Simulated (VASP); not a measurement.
# InAs (F-43m) in VASP: single point with LDA

Aim: the single point of InAs with LDA.

Everything below comes from runs of VASP 6.6.1. Logs are shortened: lines on timing, memory, paths and dates and some standing lists are left out, and cuts for length are marked.

## 1. The cell of the first run

Symmetry: F-43m, No. 216, cubic system. Conventional cell: a = 6.107 Å, b = 6.107 Å, c = 6.107 Å, α = 90.00°, β = 90.00°, γ = 90.00°. In (site symmetry -43m) has 4 As at 2.64 Å within 3.5 Å. As (site symmetry -43m) has 4 In at 2.64 Å within 3.5 Å.

## 2. Single point, LDA

Input file INCAR:

```
PREC = Accurate
ENCUT = 500
EDIFF = 1E-6
ISMEAR = 0
SIGMA = 0.1
LREAL = False
LASPH = True
NELM = 120
ALGO = Normal
ISIF = 2
LWAVE = False
LCHARG = False
NBANDS = 16
GGA_COMPAT = False
```

Input file KPOINTS:

```
Automatic mesh
0
Gamma
  6 6 6
```

Input file POSCAR:

```
InAs
1.0
    0.0000000000      3.0535616600      3.0535616600
    3.0535616600      0.0000000000      3.0535616600
    3.0535616600      3.0535616600      0.0000000000
In As
1 1
Direct
    0.2500000000      0.2500000000      0.2500000000
    0.0000000000      0.0000000000      0.0000000000
```

Potentials or basis: VASP PAW LDA potentials, release 64 (In_d, As).

Run with:

```bash
$ cat potpaw_LDA.64/In_d/POTCAR potpaw_LDA.64/As/POTCAR > POTCAR
$ mpirun -np 1 vasp_std > vasp.out
```

OUTCAR:

```text
PREC = Accurate
   ENCUT = 500
   EDIFF = 1E-6
   ISMEAR = 0
   LREAL = False
   LASPH = True
   NELM = 120
   ISIF = 2

 ion  position               nearest neighbor table
   1  0.250  0.250  0.250-   2 2.64   2 2.64   2 2.64   2 2.64
   2  0.000  0.000  0.000-   1 2.64   1 2.64   1 2.64   1 2.64

  LATTYP: Found a face centered cubic cell.
 ALAT       =     6.1071233200

  Lattice vectors:

 A1 = (   0.0000000000,   3.0535616600,   3.0535616600)
 A2 = (   3.0535616600,   0.0000000000,   3.0535616600)
 A3 = (   3.0535616600,   3.0535616600,   0.0000000000)

Analysis of symmetry for initial positions (statically):
=====================================================================
 Subroutine PRICEL returns:
 Original cell was already a primitive cell.

 Routine SETGRP: Setting up the symmetry group for a
 face centered cubic supercell.

 Subroutine GETGRP returns: Found 24 space group operations
 (whereof 24 operations were pure point group operations)
 out of a pool of 48 trial point group operations.

The static configuration has the point symmetry T_d .

Analysis of symmetry for dynamics (positions and initial velocities):
=====================================================================
 Subroutine PRICEL returns:
 Original cell was already a primitive cell.

 Routine SETGRP: Setting up the symmetry group for a
 face centered cubic supercell.

 Subroutine GETGRP returns: Found 24 space group operations
 (whereof 24 operations were pure point group operations)
 out of a pool of 48 trial point group operations.

The dynamic configuration has the point symmetry T_d .

 Subroutine INISYM returns: Found 24 space group operations
 (whereof 24 operations are pure point group operations),
 and found     1 'primitive' translations

----------------------------------------------------------------------------------------

                                     Primitive cell

  volume of cell :      56.9443

  direct lattice vectors                    reciprocal lattice vectors
     0.000000000  3.053561660  3.053561660    -0.163743214  0.163743214  0.163743214
     3.053561660  0.000000000  3.053561660     0.163743214 -0.163743214  0.163743214
     3.053561660  3.053561660  0.000000000     0.163743214  0.163743214 -0.163743214

  length of vectors
     4.318388313  4.318388313  4.318388313     0.283611566  0.283611566  0.283611566

  position of ions in fractional coordinates (direct lattice)
[... 68 lines left out ...]
   ENCUT  =  500.0 eV  36.75 Ry    6.06 a.u.   7.87  7.87  7.87*2*pi/ulx,y,z
   NELM   =    120;   NELMIN=  2; NELMDL= -5     # of ELM steps
   EDIFF  = 0.1E-05   stopping-criterion for ELM
   LREAL  =      F    real-space projection
   EDIFFG = 0.1E-04   stopping-criterion for IOM
   NSW    =      0    number of steps for IOM
   IBRION =     -1    ionic relax: 0-MD 1-quasi-New 2-CG
   NFREE  =      0    steps in history (QN), initial steepest desc. (CG)
   ISIF   =      2    stress and relaxation
   ISYM   =      2    0-nonsym 1-usesym 2-fastsym
   POTIM  = 0.5000    time-step for ionic-motion
   TEBEG  =    0.0;   TEEND  =   0.0 temperature during run
   PSTRESS=    0.0 pullay stress
   NELECT =      18.0000    total number of electrons
   NUPDOWN=      -1.0000    fix difference up-down
   EMIN   =  10.00;   EMAX   =-10.00  energy-range for DOS
   EFERMI =   0.00;   METHOD = LEGACY
   ISMEAR =     0;   SIGMA  =   0.10  broadening in eV -4-tet -1-fermi 0-gaus
   EFERMI_NEDOS =   21; number of points for ismear=-14 and -15
   IALGO  =     38    algorithm
   IMIX   =      4    mixing-type and parameters
     AMIX     =   0.40;   BMIX     =  1.00
     AMIX_MAG =   1.60;   BMIX_MAG =  1.00
  volume/ion in A,a.u.               =      28.47       192.14
  Fermi-wavevector in a.u.,A,eV,Ry     =   1.115190  2.107404 16.920877  1.243649
  Thomas-Fermi vector in A             =   2.251793
   LORBIT       =      0    0 simple, 1 ext, 2 COOP (PROOUT), +10 PAW based schemes
   GGA     = CA    functional components
   LHFCALC =     F    Hartree Fock is set to
   AEXX    =    0.0000 exact exchange contribution
   IVDW    =     0    specifies the selected vdW correction
   LEPSILON=     F    determine dielectric tensor
   LRPA    =     F    only Hartree local field effects (RPA)
 non-spin polarized calculation
 Gauss-broadening in eV      SIGMA  =   0.10
  energy-cutoff  :      500.00
  volume of cell :       56.94
 maximum number of plane-waves:      1464
   NGX = 15   NGY = 15   NGZ = 15

 number of electron      17.9999995 magnetization

 Free energy of the ion-electron system (eV)
  ---------------------------------------------------
  ext. energy  EPLUGINS =         0.00000000
  ---------------------------------------------------
  free energy    TOTEN  =        -8.99707719 eV

  energy without entropy =       -8.99636296  energy(sigma->0) =       -8.99672007

 E-fermi :   4.0764     XC(G=0):  -9.2842

 val. band max:        4.0459400699   @ k =   0.0000   0.0000   0.0000
 cond. band min:       4.7849391191   @ k =   0.5000   0.0000   0.0000
 fundamental gap:      0.7389990492
 Fermi energy:         4.0763981006

 k-point     1 :       0.0000    0.0000    0.0000
  band No.  band energies     occupation
      1     -10.2594      2.00000
      2     -10.2594      2.00000
      3     -10.2594      2.00000
      4     -10.1432      2.00000
      5     -10.1432      2.00000
      6      -7.6809      2.00000
[... 281 lines left out ...]
      3     -10.1902      2.00000
      4     -10.1634      2.00000
      5     -10.1308      2.00000
      6      -5.7428      2.00000
[... 8 lines left out ...]
     15      15.4620      0.00000
     16      15.6369      0.00000

------------------------ aborting loop because EDIFF is reached ----------------------------------------

  FORCE on cell =-STRESS in cart. coord.  units (eV):
  Direction    XX          YY          ZZ          XY          YZ          ZX
  --------------------------------------------------------------------------------------
  -------------------------------------------------------------------------------------
  Total       -0.7137767     -0.7137767     -0.7137767      0.0000000      0.0000000     -0.0000000
  in kB      -20.0827369    -20.0827369    -20.0827369      0.0000000      0.0000000     -0.0000000
  external PRESSURE =     -20.0827369 kB  Pullay stress =       0.0000000 kB

 VOLUME and BASIS-vectors are now :
 -----------------------------------------------------------------------------
  energy-cutoff  :      500.00
  volume of cell :       56.94
      direct lattice vectors                 reciprocal lattice vectors
     0.000000000  3.053561660  3.053561660    -0.163743214  0.163743214  0.163743214
     3.053561660  0.000000000  3.053561660     0.163743214 -0.163743214  0.163743214
     3.053561660  3.053561660  0.000000000     0.163743214  0.163743214 -0.163743214

 POSITION                                       TOTAL-FORCE (eV/Angst)
 -----------------------------------------------------------------------------------
      1.52678      1.52678      1.52678         0.000000      0.000000      0.000000
      0.00000      0.00000      0.00000        -0.000000     -0.000000     -0.000000
 -----------------------------------------------------------------------------------
    total drift:                                0.000000      0.000000     -0.000000

  FREE ENERGIE OF THE ION-ELECTRON SYSTEM (eV)
  ---------------------------------------------------
  free  energy   TOTEN  =        -8.9970771854 eV

  energy  without entropy=       -8.9963629550  energy(sigma->0) =       -8.99672007
```

stdout:

```text
POSCAR found type information on POSCAR InAs
 POSCAR found :  2 types and       2 ions
 scaLAPACK will be used
 LDA part: xc-table for (Slater(with rela. corr.)+CA(PZ))
 , standard interpolation
 POSCAR, INCAR and KPOINTS ok, starting setup
 FFT: planning ... GRIDC
 FFT: planning ... GRID_SOFT
 FFT: planning ... GRID
 WAVECAR not read
 entering main loop
```

Run time: 6.4 s. Hardware: 1 thread of Intel Xeon (Emerald Rapids), shared host; peak memory 0.15 GiB.

What came out:

- Free energy: -8.9971 eV
- Pressure: -2.0 GPa
- Band gap on the k mesh: zero (filled and empty bands touch)

Levels at points of the mesh, in eV from the Fermi level:
| k point | band 7 | band 8 | band 9 | band 10 | band 11 | band 12 |
| --- | --- | --- | --- | --- | --- | --- |
| (0.00, 0.00, 0.00) | -0.58 | -0.03 | -0.03 | -0.03 | 3.77 | 3.77 |
| (0.50, 0.00, 0.00) | -5.73 | -0.99 | -0.99 | 0.71 | 4.55 | 4.55 |
| (0.50, 0.50, 0.00) | -5.83 | -2.28 | -2.28 | 1.43 | 1.91 | 8.78 |

Caveat: semilocal functionals underestimate gaps, and a narrow one can read as zero; spin-orbit coupling is left out, which moves the levels of the heavy elements.

The gap in the log of VASP goes by the Fermi energy; the results here count the filled bands.